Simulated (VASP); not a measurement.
# TiGe (F-43m) in VASP: further runs

TiGe is run at these levels: PBEsol; tasks: single point.

Program: VASP 6.6.1. These are calculated values, not measurements. Logs are shortened: lines on timing, memory, paths and dates and some standing lists are left out, and cuts for length are marked.

## 1. The cell of the first run

Symmetry: F-43m, No. 216, cubic system. The conventional cell has a = 5.238 Å, b = 5.238 Å, c = 5.238 Å, α = 90.00°, β = 90.00°, γ = 90.00°. Within 3.0 Å of Ti (site symmetry -43m) lie 4 Ge at 2.27 Å. Ge (site symmetry -43m) has 4 Ti at 2.27 Å within 3.0 Å.

## 2. Single point, PBEsol

INCAR

```
SYSTEM = TiGe
  PREC = Accurate
  ENCUT = 500
  EDIFF = 1E-6
  ISMEAR = 0
  SIGMA = 0.01
  LREAL = .FALSE.
  LASPH = .TRUE.
  NELM = 120
  ALGO = Normal
  ISIF = 2
  LWAVE = .FALSE.
  LCHARG = .TRUE.
  GGA = PS
  LELF = .TRUE.
  LVHAR = .TRUE.
  NBANDS = 20
  GGA_COMPAT = .FALSE.
```

KPOINTS

```
Automatic mesh
0
G
  10 10 10
  0 0 0
```

POSCAR

```
TiGe
1.0
    0.0000000000      2.6191107908      2.6191107908
    2.6191107908      0.0000000000      2.6191107908
    2.6191107908      2.6191107908      0.0000000000
Ti Ge
1 1
Direct
    0.0000000000      0.0000000000      0.0000000000
    0.2500000000      0.2500000000      0.2500000000
```

Potentials or basis: VASP PAW PBE potentials, release 64 (Ti_sv, Ge_d).

Launch:

```bash
cat potpaw_PBE.64/Ti_sv/POTCAR potpaw_PBE.64/Ge_d/POTCAR > POTCAR
mpirun -np 1 vasp_std > vasp.out
```

OUTCAR:

```text
SYSTEM = TiGe
   PREC = Accurate
   ENCUT = 500
   EDIFF = 1E-6
   ISMEAR = 0
   LREAL = .FALSE.
   LASPH = .TRUE.
   NELM = 120
   ISIF = 2
   GGA = PS

 ion  position               nearest neighbor table
   1  0.000  0.000  0.000-   2 2.27   2 2.27   2 2.27   2 2.27
   2  0.250  0.250  0.250-   1 2.27   1 2.27   1 2.27   1 2.27

  LATTYP: Found a face centered cubic cell.
 ALAT       =     5.2382215816

  Lattice vectors:

 A1 = (   0.0000000000,   2.6191107908,   2.6191107908)
 A2 = (   2.6191107908,   0.0000000000,   2.6191107908)
 A3 = (   2.6191107908,   2.6191107908,   0.0000000000)

Analysis of symmetry for initial positions (statically):
=====================================================================
 Subroutine PRICEL returns:
 Original cell was already a primitive cell.

 Routine SETGRP: Setting up the symmetry group for a
 face centered cubic supercell.

 Subroutine GETGRP returns: Found 24 space group operations
 (whereof 24 operations were pure point group operations)
 out of a pool of 48 trial point group operations.

The static configuration has the point symmetry T_d .

Analysis of symmetry for dynamics (positions and initial velocities):
=====================================================================
 Subroutine PRICEL returns:
 Original cell was already a primitive cell.

 Routine SETGRP: Setting up the symmetry group for a
 face centered cubic supercell.

 Subroutine GETGRP returns: Found 24 space group operations
 (whereof 24 operations were pure point group operations)
 out of a pool of 48 trial point group operations.

The dynamic configuration has the point symmetry T_d .

 Subroutine INISYM returns: Found 24 space group operations
 (whereof 24 operations are pure point group operations),
 and found     1 'primitive' translations

----------------------------------------------------------------------------------------

                                     Primitive cell

  volume of cell :      35.9328

  direct lattice vectors                    reciprocal lattice vectors
     0.000000000  2.619110791  2.619110791    -0.190904486  0.190904486  0.190904486
     2.619110791  0.000000000  2.619110791     0.190904486 -0.190904486  0.190904486
     2.619110791  2.619110791  0.000000000     0.190904486  0.190904486 -0.190904486

  length of vectors
     3.703982002  3.703982002  3.703982002     0.330656270  0.330656270  0.330656270

  position of ions in fractional coordinates (direct lattice)
     0.000000000  0.000000000  0.000000000
     0.250000000  0.250000000  0.250000000

  ion indices of the primitive-cell ions
   primitive index   ion index
                 1           1
                 2           2

----------------------------------------------------------------------------------------

 KPOINTS: Automatic mesh

Automatic generation of k-mesh.
 Grid dimensions read from file:
 generate k-points for:   10   10   10

 Generating k-lattice:

  Cartesian coordinates                     Fractional coordinates (reciprocal lattice)
    -0.019090449  0.019090449  0.019090449     0.100000000  0.000000000  0.000000000
     0.019090449 -0.019090449  0.019090449     0.000000000  0.100000000  0.000000000
     0.019090449  0.019090449 -0.019090449     0.000000000  0.000000000  0.100000000

  Length of vectors
     0.033065627  0.033065627  0.033065627

  Shift w.r.t. Gamma in fractional coordinates (k-lattice)
     0.000000000  0.000000000  0.000000000

 Subroutine IBZKPT returns following result:
 ===========================================

 Found     47 irreducible k-points:

 Following reciprocal coordinates:
            Coordinates               Weight
  0.000000  0.000000  0.000000      1.000000
  0.100000  0.000000  0.000000      8.000000
  0.200000  0.000000  0.000000      8.000000
  0.300000  0.000000  0.000000      8.000000
  0.400000  0.000000  0.000000      8.000000
  0.500000  0.000000  0.000000      4.000000
[... 16 lines left out ...]
  0.300000  0.300000  0.000000      6.000000
  0.400000  0.300000  0.000000     24.000000
 [... further k-points ...]
   k-points           NKPTS =     47   k-points in BZ     NKDIM =     47   number of bands    NBANDS=     20
   number of dos      NEDOS =    301   number of ions     NIONS =      2
   total plane-waves  NPLWV =  21952
   dimension x,y,z NGX =    28 NGY =   28 NGZ =   28
   dimension x,y,z NGXF=    56 NGYF=   56 NGZF=   56
   ions per type =               1   1
   NGX,Y,Z   is equivalent  to a cutoff of  12.57, 12.57, 12.57 a.u.
   NGXF,Y,Z  is equivalent  to a cutoff of  25.13, 25.13, 25.13 a.u.
 SYSTEM =  TiGe
   PREC   = accura    normal or accurate (medium, high low for compatibility)
   ISTART =      0    job   : 0-new  1-cont  2-samecut
   ICHARG =      2    charge: 1-file 2-atom 10-const
   ISPIN  =      1    spin polarized calculation?
   LNONCOLLINEAR =      F non collinear calculations
   LSORBIT =      F    spin-orbit coupling
   LASPH  =      T    aspherical Exc in radial PAW
   ENCUT  =  500.0 eV  36.75 Ry    6.06 a.u.   6.75  6.75  6.75*2*pi/ulx,y,z
   NELM   =    120;   NELMIN=  2; NELMDL= -5     # of ELM steps
   EDIFF  = 0.1E-05   stopping-criterion for ELM
   LREAL  =      F    real-space projection
   EDIFFG = 0.1E-04   stopping-criterion for IOM
   NSW    =      0    number of steps for IOM
   IBRION =     -1    ionic relax: 0-MD 1-quasi-New 2-CG
   NFREE  =      0    steps in history (QN), initial steepest desc. (CG)
   ISIF   =      2    stress and relaxation
   ISYM   =      2    0-nonsym 1-usesym 2-fastsym
   POTIM  = 0.5000    time-step for ionic-motion
   TEBEG  =    0.0;   TEEND  =   0.0 temperature during run
   PSTRESS=    0.0 pullay stress
   NELECT =      26.0000    total number of electrons
   NUPDOWN=      -1.0000    fix difference up-down
   EMIN   =  10.00;   EMAX   =-10.00  energy-range for DOS
   EFERMI =   0.00;   METHOD = LEGACY
   ISMEAR =     0;   SIGMA  =   0.01  broadening in eV -4-tet -1-fermi 0-gaus
   EFERMI_NEDOS =   21; number of points for ismear=-14 and -15
   IALGO  =     38    algorithm
   IMIX   =      4    mixing-type and parameters
     AMIX     =   0.40;   BMIX     =  1.00
     AMIX_MAG =   1.60;   BMIX_MAG =  1.00
  volume/ion in A,a.u.               =      17.97       121.24
  Fermi-wavevector in a.u.,A,eV,Ry     =   1.469723  2.777373 29.389739  2.160085
  Thomas-Fermi vector in A             =   2.585066
   LORBIT       =      0    0 simple, 1 ext, 2 COOP (PROOUT), +10 PAW based schemes
   GGA     = PS    functional components
   LHFCALC =     F    Hartree Fock is set to
   AEXX    =    0.0000 exact exchange contribution
   IVDW    =     0    specifies the selected vdW correction
   LEPSILON=     F    determine dielectric tensor
   LRPA    =     F    only Hartree local field effects (RPA)
 non-spin polarized calculation
 Gauss-broadening in eV      SIGMA  =   0.01
  energy-cutoff  :      500.00
  volume of cell :       35.93
 maximum number of plane-waves:       941
   NGX = 13   NGY = 13   NGZ = 13

 number of electron      26.0000022 magnetization

 Free energy of the ion-electron system (eV)
  ---------------------------------------------------
  ext. energy  EPLUGINS =         0.00000000
  ---------------------------------------------------
  free energy    TOTEN  =       -11.36832679 eV

  energy without entropy =      -11.36825692  energy(sigma->0) =      -11.36829185

 E-fermi :   6.4256     XC(G=0): -11.2634

 val. band max:        6.4174854244   @ k =   0.5000   0.4000   0.0000
 cond. band min:       6.5773575303   @ k =   0.3000   0.3000   0.0000
 fundamental gap:      0.1598721059
 Fermi energy:         6.4256196229

 k-point     1 :       0.0000    0.0000    0.0000
  band No.  band energies     occupation
      1     -49.7799      2.00000
      2     -26.2285      2.00000
      3     -26.2285      2.00000
      4     -26.2285      2.00000
      5     -16.8784      2.00000
      6     -16.8784      2.00000
[... 12 lines left out ...]
     19      14.8763      0.00000
     20      16.8162      0.00000

 k-point     2 :       0.1000    0.0000    0.0000
  band No.  band energies     occupation
      1     -49.7792      2.00000
      2     -26.2348      2.00000
      3     -26.2291      2.00000
      4     -26.2291      2.00000
      5     -16.8809      2.00000
      6     -16.8809      2.00000
[... 12 lines left out ...]
     19      14.6276      0.00000
     20      16.8597      0.00000

 k-point     3 :       0.2000    0.0000    0.0000
  band No.  band energies     occupation
      1     -49.7775      2.00000
      2     -26.2512      2.00000
      3     -26.2307      2.00000
      4     -26.2307      2.00000
      5     -16.8849      2.00000
      6     -16.8844      2.00000
[... 12 lines left out ...]
     19      14.4579      0.00000
     20      16.7329      0.00000

 k-point     4 :       0.3000    0.0000    0.0000
  band No.  band energies     occupation
      1     -49.7754      2.00000
      2     -26.2714      2.00000
      3     -26.2327      2.00000
      4     -26.2327      2.00000
      5     -16.8984      2.00000
      6     -16.8859      2.00000
[... 12 lines left out ...]
     19      14.3640      0.00000
     20      17.4021      0.00000

 k-point     5 :       0.4000    0.0000    0.0000
  band No.  band energies     occupation
      1     -49.7737      2.00000
      2     -26.2875      2.00000
      3     -26.2343      2.00000
      4     -26.2343      2.00000
      5     -16.9094      2.00000
      6     -16.8855      2.00000
[... 12 lines left out ...]
     19      14.0289      0.00000
     20      17.5837      0.00000
[... 353 lines left out ...]
      6     -16.8929      2.00000
[... 12 lines left out ...]
     19      14.8201      0.00000
     20      17.5560      0.00000

 k-point    22 :      -0.2000    0.2000    0.0000
  band No.  band energies     occupation
      1     -49.7747      2.00000
      2     -26.2682      2.00000
      3     -26.2443      2.00000
      4     -26.2324      2.00000
      5     -16.8974      2.00000
      6     -16.8924      2.00000
[... 12 lines left out ...]
     19      15.3285      0.00000
     20      16.4821      0.00000

 k-point    23 :       0.3000    0.3000    0.0000
  band No.  band energies     occupation
      1     -49.7739      2.00000
      2     -26.2729      2.00000
      3     -26.2402      2.00000
      4     -26.2402      2.00000
      5     -16.9092      2.00000
      6     -16.8830      2.00000
[... 12 lines left out ...]
     19      14.3301      0.00000
     20      15.5676      0.00000

 k-point    24 :       0.4000    0.3000    0.0000
  band No.  band energies     occupation
      1     -49.7726      2.00000
      2     -26.2818      2.00000
      3     -26.2445      2.00000
      4     -26.2421      2.00000
      5     -16.9127      2.00000
      6     -16.8901      2.00000
[... 12 lines left out ...]
     19      14.7279      0.00000
     20      15.7643      0.00000

 [... further k-points ...]
[... 5 lines left out ...]
  --------------------------------------------------------------------------------------
  -------------------------------------------------------------------------------------
  Total        7.2098590      7.2098590      7.2098590      0.0000000     -0.0000000     -0.0000000
  in kB      321.4739232    321.4739232    321.4739232      0.0000000     -0.0000000     -0.0000000
  external PRESSURE =     321.4739232 kB  Pullay stress =       0.0000000 kB

 VOLUME and BASIS-vectors are now :
 -----------------------------------------------------------------------------
  energy-cutoff  :      500.00
  volume of cell :       35.93
      direct lattice vectors                 reciprocal lattice vectors
     0.000000000  2.619110791  2.619110791    -0.190904486  0.190904486  0.190904486
     2.619110791  0.000000000  2.619110791     0.190904486 -0.190904486  0.190904486
     2.619110791  2.619110791  0.000000000     0.190904486  0.190904486 -0.190904486

 POSITION                                       TOTAL-FORCE (eV/Angst)
 -----------------------------------------------------------------------------------
      0.00000      0.00000      0.00000         0.000000     -0.000000     -0.000000
      1.30956      1.30956      1.30956        -0.000000      0.000000      0.000000
 -----------------------------------------------------------------------------------
    total drift:                                0.000003      0.000003      0.000003

  FREE ENERGIE OF THE ION-ELECTRON SYSTEM (eV)
  ---------------------------------------------------
  free  energy   TOTEN  =       -11.3683267884 eV

  energy  without entropy=      -11.3682569194  energy(sigma->0) =      -11.36829185
```

It took 37 s on 1 thread of Intel Xeon (Emerald Rapids), shared host; peak memory 0.17 GiB.

Results:

```
Free energy            : -11.3683 eV
Pressure               : 32.1 GPa
Band gap on the k mesh : zero (bands 13 and 14 overlap by 0.33 eV)
```

Levels at points of the mesh, in eV from the Fermi level:
```tsv
k point	band 9	band 10	band 11	band 12	band 13	band 14	band 15	band 16	band 17	band 18
(0.00, 0.00, 0.00)	-23.30	-9.97	-1.45	-1.45	-1.45	1.31	1.31	6.73	8.45	8.45
(0.50, 0.00, 0.00)	-23.30	-7.98	-3.45	-1.09	-1.09	1.66	1.66	2.15	5.72	5.72
(0.50, 0.50, 0.00)	-23.29	-7.25	-3.71	-0.24	0.18	0.18	1.89	2.65	2.65	2.69
```

Caveat: the cell stands under pressure; the PAW data sets were made with another functional, which shifts forces and pressure a little.

## 3. Single point, PBEsol

This run uses another cell than the first one, of 19.16 Å³/atom.

INCAR

```
SYSTEM = TiGe
  PREC = Accurate
  ENCUT = 500
  EDIFF = 1E-6
  ISMEAR = 0
  SIGMA = 0.01
  LREAL = .False.
  LASPH = .True.
  NELM = 120
  ALGO = Normal
  ISIF = 2
  LWAVE = .False.
  LCHARG = .False.
  GGA = PS
  NBANDS = 20
  GGA_COMPAT = .False.
```

KPOINTS

```
regular mesh
0
Gamma
  10 10 10
  0 0 0
```

POSCAR

```
TiGe
1.0
    0.0000000000      2.6757040765      2.6757040765
    2.6757040765      0.0000000000      2.6757040765
    2.6757040765      2.6757040765      0.0000000000
Ti Ge
1 1
Direct
    0.0000000000      0.0000000000      0.0000000000
    0.2500000000      0.2500000000      0.2500000000
```

Potentials or basis: VASP PAW PBE potentials, release 64 (Ti_sv, Ge_d).

Launch:

```bash
cat potpaw_PBE.64/Ti_sv/POTCAR potpaw_PBE.64/Ge_d/POTCAR > POTCAR
mpirun -np 1 vasp_std > vasp.out
```

Run time: 31 s. Hardware: 1 thread of Intel Xeon 8481C, shared host; peak memory 0.18 GiB.

Results (log left out):

| Item | Value |
| --- | --- |
| Free energy | -11.7690 eV |
| Pressure | 22.1 GPa |
| Band gap on the k mesh | zero (bands 13 and 14 overlap by 0.19 eV) |

Levels at points of the mesh, in eV from the Fermi level:
```tsv
k point	band 11	band 12	band 13	band 14	band 15	band 16
(0.00, 0.00, 0.00)	-1.30	-1.30	-1.30	1.29	1.29	6.35
(0.50, 0.00, 0.00)	-3.24	-0.97	-0.97	1.61	1.61	2.02
(0.50, 0.50, 0.00)	-3.44	-0.10	0.16	0.16	1.83	2.48
```

Caveat: the cell stands under pressure; the PAW data sets were made with another functional, which shifts forces and pressure a little.

The gap in the log of VASP goes by the Fermi energy; the results here count the filled bands.